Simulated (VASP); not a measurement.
# Al in VASP: single point with PBE

Aim: the single point of Al with PBE.

Everything below comes from runs of VASP 6.6.1. Logs are shortened: lines on timing, memory, paths and dates and some standing lists are left out, and cuts for length are marked.

### Step 1. The cell of the first run

The cell holds a slab with vacuum, 4 atoms: a = 3.003 Å, b = 3.003 Å, c = 26.004 Å, α = 90.00°, β = 90.00°, γ = 90.00°.

### Step 2. Single point, PBE

INCAR

```
PREC = Accurate ; ENCUT = 400
EDIFF = 1E-6 ; ISMEAR = 1
SIGMA = 0.1 ; LREAL = False
LASPH = True ; NELM = 120
ALGO = Normal ; ISIF = 2
LWAVE = False ; LCHARG = False
LDIPOL = True ; IDIPOL = 3
DIPOL = 0.5 0.5 0.664 ; GGA = PE
NBANDS = 14 ; GGA_COMPAT = False
NELMDL = -8
```

KPOINTS

```
Automatic mesh
0
Gamma
  18 18 1
```

POSCAR

```
Al
1.0
    3.0028735209      0.0000000000      0.0000000000
    0.0000000000      3.0028735209      0.0000000000
    0.0000000000      0.0000000000     26.0044829957
Al
4
Direct
    0.0000000000      0.0000000000      0.5522015824
    0.5000000000      0.5000000000      0.6262077684
    0.0000000000      0.0000000000      0.7005915882
    0.5000000000      0.5000000000      0.7760673018
```

Potentials or basis: VASP PAW PBE potentials, release 64 (Al).

Started as:

```sh
$ cat potpaw_PBE.64/Al/POTCAR > POTCAR
$ mpirun -np 1 vasp_std > vasp.out
```

OUTCAR:

```text
PREC = Accurate
   ENCUT = 400
   EDIFF = 1E-6
   ISMEAR = 1
   LREAL = False
   LASPH = True
   NELM = 120
   ISIF = 2
   GGA = PE
   NELMDL = -8

 ion  position               nearest neighbor table
   1  0.000  0.000  0.552-   2 2.87   2 2.87   2 2.87   2 2.87
   2  0.500  0.500  0.626-   1 2.87   1 2.87   1 2.87   1 2.87   3 2.87   3 2.87   3 2.87   3 2.87

   3  0.000  0.000  0.701-   2 2.87   2 2.87   2 2.87   2 2.87   4 2.89   4 2.89   4 2.89   4 2.89

   4  0.500  0.500  0.776-   3 2.89   3 2.89   3 2.89   3 2.89

  LATTYP: Found a simple tetragonal cell.
 ALAT       =     3.0028735209
 C/A-ratio  =     8.6598662297

  Lattice vectors:

 A1 = (   3.0028735209,   0.0000000000,   0.0000000000)
 A2 = (   0.0000000000,   3.0028735209,   0.0000000000)
 A3 = (   0.0000000000,   0.0000000000,  26.0044829957)

Analysis of symmetry for initial positions (statically):
=====================================================================
 Subroutine PRICEL returns:
 Original cell was already a primitive cell.

 Routine SETGRP: Setting up the symmetry group for a
 simple tetragonal supercell.

 Subroutine GETGRP returns: Found  8 space group operations
 (whereof  8 operations were pure point group operations)
 out of a pool of 16 trial point group operations.

The static configuration has the point symmetry C_4v.

Analysis of symmetry for dynamics (positions and initial velocities):
=====================================================================
 Subroutine PRICEL returns:
 Original cell was already a primitive cell.

 Routine SETGRP: Setting up the symmetry group for a
 simple tetragonal supercell.

 Subroutine GETGRP returns: Found  8 space group operations
 (whereof  8 operations were pure point group operations)
 out of a pool of 16 trial point group operations.

The dynamic configuration has the point symmetry C_4v.

 Subroutine INISYM returns: Found  8 space group operations
 (whereof  8 operations are pure point group operations),
 and found     1 'primitive' translations

----------------------------------------------------------------------------------------

                                     Primitive cell

  volume of cell :     234.4889

  direct lattice vectors                    reciprocal lattice vectors
     3.002873521  0.000000000  0.000000000     0.333014359  0.000000000  0.000000000
     0.000000000  3.002873521  0.000000000     0.000000000  0.333014359  0.000000000
     0.000000000  0.000000000 26.004482996     0.000000000  0.000000000  0.038454908

  length of vectors
     3.002873521  3.002873521 26.004482996     0.333014359  0.333014359  0.038454908

  position of ions in fractional coordinates (direct lattice)
     0.000000000  0.000000000  0.552201582
     0.500000000  0.500000000  0.626207768
     0.000000000  0.000000000  0.700591588
     0.500000000  0.500000000  0.776067302

  ion indices of the primitive-cell ions
   primitive index   ion index
                 1           1
                 2           2
                 3           3
                 4           4

----------------------------------------------------------------------------------------

 KPOINTS: Automatic mesh

Automatic generation of k-mesh.
 Grid dimensions read from file:
 generate k-points for:   18   18    1

 Generating k-lattice:

  Cartesian coordinates                     Fractional coordinates (reciprocal lattice)
     0.018500798  0.000000000  0.000000000     0.055555556  0.000000000  0.000000000
     0.000000000  0.018500798  0.000000000     0.000000000  0.055555556  0.000000000
     0.000000000  0.000000000  0.038454908     0.000000000  0.000000000  1.000000000

  Length of vectors
     0.018500798  0.018500798  0.038454908

  Shift w.r.t. Gamma in fractional coordinates (k-lattice)
     0.000000000  0.000000000  0.000000000

 Subroutine IBZKPT returns following result:
 ===========================================

 Found     55 irreducible k-points:

 Following reciprocal coordinates:
            Coordinates               Weight
  0.000000  0.000000  0.000000      1.000000
  0.055556  0.000000  0.000000      4.000000
  0.111111  0.000000  0.000000      4.000000
  0.166667  0.000000  0.000000      4.000000
  0.222222  0.000000  0.000000      4.000000
  0.277778  0.000000  0.000000      4.000000
[... 16 lines left out ...]
  0.277778  0.111111  0.000000      8.000000
  0.333333  0.111111  0.000000      8.000000
 [... further k-points ...]
   k-points           NKPTS =     55   k-points in BZ     NKDIM =     55   number of bands    NBANDS=     14
   number of dos      NEDOS =    301   number of ions     NIONS =      4
   total plane-waves  NPLWV =  72000
   dimension x,y,z NGX =    20 NGY =   20 NGZ =  180
   dimension x,y,z NGXF=    40 NGYF=   40 NGZF=  360
   ions per type =               4
   NGX,Y,Z   is equivalent  to a cutoff of  11.07, 11.07, 11.51 a.u.
   NGXF,Y,Z  is equivalent  to a cutoff of  22.14, 22.14, 23.01 a.u.
 SYSTEM =  unknown system
   PREC   = accura    normal or accurate (medium, high low for compatibility)
   ISTART =      0    job   : 0-new  1-cont  2-samecut
   ICHARG =      2    charge: 1-file 2-atom 10-const
   ISPIN  =      1    spin polarized calculation?
   LNONCOLLINEAR =      F non collinear calculations
   LSORBIT =      F    spin-orbit coupling
   LASPH  =      T    aspherical Exc in radial PAW
   ENCUT  =  400.0 eV  29.40 Ry    5.42 a.u.   4.90  4.90 42.41*2*pi/ulx,y,z
   NELM   =    120;   NELMIN=  2; NELMDL= -8     # of ELM steps
   EDIFF  = 0.1E-05   stopping-criterion for ELM
   LREAL  =      F    real-space projection
   EDIFFG = 0.1E-04   stopping-criterion for IOM
   NSW    =      0    number of steps for IOM
   IBRION =     -1    ionic relax: 0-MD 1-quasi-New 2-CG
   NFREE  =      0    steps in history (QN), initial steepest desc. (CG)
   ISIF   =      2    stress and relaxation
   ISYM   =      2    0-nonsym 1-usesym 2-fastsym
   POTIM  = 0.5000    time-step for ionic-motion
   TEBEG  =    0.0;   TEEND  =   0.0 temperature during run
   PSTRESS=    0.0 pullay stress
   NELECT =      12.0000    total number of electrons
   NUPDOWN=      -1.0000    fix difference up-down
   EMIN   =  10.00;   EMAX   =-10.00  energy-range for DOS
   EFERMI =   0.00;   METHOD = LEGACY
   ISMEAR =     1;   SIGMA  =   0.10  broadening in eV -4-tet -1-fermi 0-gaus
   EFERMI_NEDOS =   21; number of points for ismear=-14 and -15
   IALGO  =     38    algorithm
   IMIX   =      4    mixing-type and parameters
     AMIX     =   0.40;   BMIX     =  1.00
     AMIX_MAG =   1.60;   BMIX_MAG =  1.00
  volume/ion in A,a.u.               =      58.62       395.60
  Fermi-wavevector in a.u.,A,eV,Ry     =   0.607801  1.148577  5.026286  0.369422
  Thomas-Fermi vector in A             =   1.662396
   LORBIT       =      0    0 simple, 1 ext, 2 COOP (PROOUT), +10 PAW based schemes
   GGA     = PE    functional components
   LHFCALC =     F    Hartree Fock is set to
   AEXX    =    0.0000 exact exchange contribution
   IVDW    =     0    specifies the selected vdW correction
   LEPSILON=     F    determine dielectric tensor
   LRPA    =     F    only Hartree local field effects (RPA)
 non-spin polarized calculation
 Methfessel and Paxton  Order N= 1 SIGMA  =   0.10
  energy-cutoff  :      400.00
  volume of cell :      234.49
 maximum number of plane-waves:      4316
 NGX is ok and might be reduce to    20

 dipolmoment           0.000000      0.000000      0.000766 electrons x Angstroem

 number of electron      12.0000001 magnetization

 dipolmoment           0.000000      0.000000     -0.000405 electrons x Angstroem

 Free energy of the ion-electron system (eV)
  ---------------------------------------------------
  ext. energy  EPLUGINS =         0.00000000
  ---------------------------------------------------
  free energy    TOTEN  =       -13.71283123 eV

  energy without entropy =      -13.71296118  energy(sigma->0) =      -13.71287455

 E-fermi :  -0.8243     XC(G=0):  -3.7839

 val. band max:       -0.9149271392   @ k =   0.2222   0.1667   0.0000
 cond. band min:      -0.8142117561   @ k =   0.2778   0.0000   0.0000
 fundamental gap:      0.1007153831
 Fermi energy:        -0.8243058169

 k-point     1 :       0.0000    0.0000    0.0000
  band No.  band energies     occupation
      1     -11.0313      2.00000
      2      -9.5567      2.00000
      3      -7.2744      2.00000
      4      -4.3661      2.00000
      5      -2.0544      2.00000
      6       1.4133      0.00000
      7       2.9532      0.00000
      8       3.6623      0.00000
      9       3.6883      0.00000
     10       3.9504      0.00000
     11       3.9504      0.00000
     12       4.2865      0.00000
     13       4.9290      0.00000
     14       5.0660      0.00000

 k-point     2 :       0.0556    0.0000    0.0000
  band No.  band energies     occupation
      1     -10.9808      2.00000
      2      -9.5066      2.00000
      3      -7.2250      2.00000
      4      -4.3172      2.00000
      5      -2.0081      2.00000
      6       1.4573      0.00000
      7       2.7593      0.00000
      8       3.0038      0.00000
      9       3.7141      0.00000
     10       3.7390      0.00000
     11       3.9944      0.00000
     12       4.1158      0.00000
     13       4.9671      0.00000
     14       5.1164      0.00000

 k-point     3 :       0.1111    0.0000    0.0000
  band No.  band energies     occupation
      1     -10.8293      2.00000
      2      -9.3565      2.00000
      3      -7.0767      2.00000
      4      -4.1708      2.00000
      5      -1.8694      2.00000
      6       1.2731      0.00000
      7       1.6604      0.00000
      8       2.7024      0.00000
      9       3.1571      0.00000
     10       3.8609      0.00000
     11       3.8936      0.00000
     12       4.1265      0.00000
     13       4.8537      0.00000
     14       5.1390      0.00000

 k-point     4 :       0.1667    0.0000    0.0000
  band No.  band energies     occupation
      1     -10.5772      2.00000
      2      -9.1066      2.00000
      3      -6.8299      2.00000
      4      -3.9278      2.00000
      5      -1.6406      2.00000
      6      -0.0991     -0.00000
      7       1.3118      0.00000
      8       1.8582      0.00000
      9       3.4095      0.00000
     10       3.4892      0.00000
     11       4.1338      0.00000
     12       4.1493      0.00000
     13       4.3468      0.00000
     14       5.3807      0.00000

 k-point     5 :       0.2222    0.0000    0.0000
  band No.  band energies     occupation
      1     -10.2249      2.00000
      2      -8.7575      2.00000
      3      -6.4854      2.00000
      4      -3.5896      2.00000
      5      -1.4473      2.00000
      6      -1.3323      2.00000
      7      -0.0111     -0.00000
      8       1.9989      0.00000
      9       2.3815      0.00000
     10       3.7635      0.00000
     11       4.4750      0.00000
[... 276 lines left out ...]
 k-point    22 :       0.2222    0.1111    0.0000
  band No.  band energies     occupation
      1     -10.0239      2.00000
      2      -8.5582      2.00000
      3      -6.2885      2.00000
      4      -3.3953      2.00000
      5      -1.2828      2.00000
      6      -1.1461      2.00005
      7       0.1448     -0.00000
      8       2.0956      0.00000
      9       2.2836      0.00000
     10       2.6327      0.00000
     11       3.6603      0.00000
     12       3.9698      0.00000
     13       4.6748      0.00000
     14       4.7113      0.00000

 k-point    23 :       0.2778    0.1111    0.0000
  band No.  band energies     occupation
      1      -9.5728      2.00000
      2      -8.1111      2.00000
      3      -5.8477      2.00000
      4      -2.9667      2.00000
      5      -2.5430      2.00000
      6      -1.2018      2.00000
      7      -0.6357     -0.02269
      8       1.0737     -0.00000
      9       2.5645      0.00000
     10       2.9810      0.00000
     11       3.9426      0.00000
     12       4.1170      0.00000
     13       4.4259      0.00000
     14       5.1100      0.00000

 k-point    24 :       0.3333    0.1111    0.0000
  band No.  band energies     occupation
      1      -9.0233      2.00000
      2      -7.5668      2.00000
      3      -5.3122      2.00000
      4      -3.7344      2.00000
      5      -2.4542      2.00000
      6      -2.3254      2.00000
      7      -0.2008     -0.00000
      8      -0.0601     -0.00000
      9       2.8910      0.00000
     10       3.0705      0.00000
     11       3.4576      0.00000
     12       4.5589      0.00000
     13       4.9768      0.00000
     14       5.0877      0.00000

 [... further k-points ...]

------------------------ aborting loop because EDIFF is reached ----------------------------------------

 vacuum level on the upper side and lower side of the slab       (xc-potential included)        -0.226        -0.218

  FORCE on cell =-STRESS in cart. coord.  units (eV):
  Direction    XX          YY          ZZ          XY          YZ          ZX
  --------------------------------------------------------------------------------------
  -------------------------------------------------------------------------------------
  Total       -3.5526681     -3.5526681      0.0372070      0.0000000      0.0000000      0.0000000
  in kB      -24.2740879    -24.2740879      0.2542222      0.0000000      0.0000000      0.0000000
  external PRESSURE =     -16.0979845 kB  Pullay stress =       0.0000000 kB

 VOLUME and BASIS-vectors are now :
 -----------------------------------------------------------------------------
  energy-cutoff  :      400.00
  volume of cell :      234.49
      direct lattice vectors                 reciprocal lattice vectors
     3.002873521  0.000000000  0.000000000     0.333014359  0.000000000  0.000000000
     0.000000000  3.002873521  0.000000000     0.000000000  0.333014359  0.000000000
     0.000000000  0.000000000 26.004482996     0.000000000  0.000000000  0.038454908

 POSITION                                       TOTAL-FORCE (eV/Angst)
 -----------------------------------------------------------------------------------
      0.00000      0.00000     14.35972         0.000000      0.000000     -0.076431
      1.50144      1.50144     16.28421        -0.000000      0.000000      0.126765
      0.00000      0.00000     18.21852        -0.000000      0.000000     -0.048406
      1.50144      1.50144     20.18123        -0.000000      0.000000     -0.001928
 -----------------------------------------------------------------------------------
    total drift:                               -0.000000      0.000000      0.000013

  FREE ENERGIE OF THE ION-ELECTRON SYSTEM (eV)
  ---------------------------------------------------
  free  energy   TOTEN  =       -13.7128312337 eV

  energy  without entropy=      -13.7129611760  energy(sigma->0) =      -13.71287455

 vacuum level on the upper side and lower side of the slab         3.357         3.365
```

It took 3.3 min on 1 thread of Intel Xeon (Emerald Rapids), shared host; peak memory 0.3 GiB.

Results:

```yaml
Free_energy: -13.7128 eV
Largest_force: 0.127 eV/Å
Band_gap_on_the_k_mesh: zero (bands 6 and 7 overlap by 2.72 eV)
```

Forces on the atoms (eV/Å):
```
Al   0.000  0.000 -0.076
Al   0.000  0.000  0.127
Al   0.000  0.000 -0.048
Al   0.000  0.000 -0.002
```

The gap in the log of VASP goes by the Fermi energy; the results here count the filled bands.